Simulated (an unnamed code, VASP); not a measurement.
## GaP: VASP beside the unnamed code

```
Ga P
1.0
     3.89332    0.00000    0.00000
     0.00000    5.50598    0.00000
     0.00000    0.00000   21.84000
Ga P
4 4
Direct
  0.00000 0.82920 0.38635
  0.50000 0.39947 0.45024
  0.00000 0.89947 0.54976
  0.50000 0.32919 0.61365
  0.50000 0.62290 0.35631
  0.00000 0.14844 0.45742
  0.50000 0.64843 0.54258
  0.00000 0.12289 0.64369
```

Alike in both runs: functional PBE; k mesh 8 × 6 × 1; occupations fermi-dirac, width 0.02 eV; no spin polarisation.

The unnamed code relaxed the structure, and its values are those at the end. VASP's run is a single point on that final structure, the one shown.

|  | VASP | unnamed code |
| --- | --- | --- |
| version | VASP 6.6.1 | unnamed code |
| potentials or method | VASP PAW PBE potentials, release 64 (Ga_d, P) | PAW with the unnamed code's default frozen-core files, scalar-relativistic |
| plane-wave cutoff (eV) | 520 | 420 |
| valence electrons in the cell | 72 | 72 |

The unnamed code gave:

| Quantity | Value |
| --- | --- |
| gap on the k mesh at the Fermi level (eV) | 1.38 |
| rms of the force components (eV/Å) | 0.001 |

**Question.** Which values does VASP return?

**Answer.** gap on the k mesh at the Fermi level (eV): 1.37; rms of the force components (eV/Å): 0.003.

The unnamed code's warnings: stress scf threshold loose, xc potential rough in thin density.

Cost of the runs:

|  | VASP | unnamed code |
| --- | --- | --- |
| wall time | not given | 34 s |
| run on | 1 core | 3 threads |
| processor | Intel Xeon 6975P-C (Granite Rapids) | AMD EPYC 9R45 (Zen 5) |
| launch command | `mpirun -np 1 vasp_std > vasp.out` | `dft run input.yaml --threads 3 --pin off --max-ram 8192MiB --backend cpu --events-out ev --progress --plain --runs-dir out` |

Each time is that of a single run on a shared host, so it is rough. The unnamed code's time covers its whole relaxation, of 6 steps. The unnamed code was a development build. These times show the scale of the cost.
